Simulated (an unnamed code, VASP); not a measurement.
TaN in VASP and in the unnamed code

```
Ta N
1.0
     0.00000    2.21132    2.21132
     2.21132    0.00000    2.21132
     2.21132    2.21132    0.00000
Ta N
1 1
Direct
  0.50000 0.50000 0.50000
  0.00000 0.00000 0.00000
```

Alike in both runs: functional PBE-based screened hybrid with a share of 0.25 of exact exchange and HFSCREEN = 0.3; k mesh 5 × 5 × 5; occupations fermi-dirac, width 0.05 eV; no spin polarisation.

|  | VASP | unnamed code |
| --- | --- | --- |
| version | VASP 6.6.1 | unnamed code |
| potentials or method | VASP PAW PBE potentials, release 64 (Ta_pv, N) | unnamed-code PAW |
| plane-wave cutoff (eV) | 520 | 420 |
| valence electrons in the cell | 16 | 18 |
| task | single point | band structure |

The unnamed code gave:

* gap on the k mesh at the Fermi level (eV): none
* pressure (GPa): -9.9

Task: What did VASP give for the same quantities?

Result: gap on the k mesh at the Fermi level (eV): none; pressure (GPa): -10.2.

VASP's potentials were made for PBE, not for PBE-based screened hybrid. A gap of «none» marks a metal or a gap that the smearing closes. VASP's potentials hold 16 valence electrons a cell and the unnamed code's 18, so a difference there can come from the potentials and not from the codes.

The k mesh is coarse, so the values compare programs but aren't converged. Neither program's run includes spin-orbit coupling.

Time and hardware:

|  | VASP | unnamed code |
| --- | --- | --- |
| wall time | not given | 63 s |
| run on | 1 core | 2 threads |
| processor | Intel Xeon Platinum 8259CL (Skylake/Cascade Lake) | Arm Neoverse V1 |
| launch command | `mpirun -np 1 vasp_std > vasp.out` | `dft run input.yaml --threads 2 --pin off --max-ram 5632MiB --backend cpu --events-out ev --progress --plain --runs-dir out` |

Each run was timed once on a host shared with other jobs, which can slow it. A run may also have computed things that aren't shown. The unnamed code was a development build. These times show the scale of the cost.
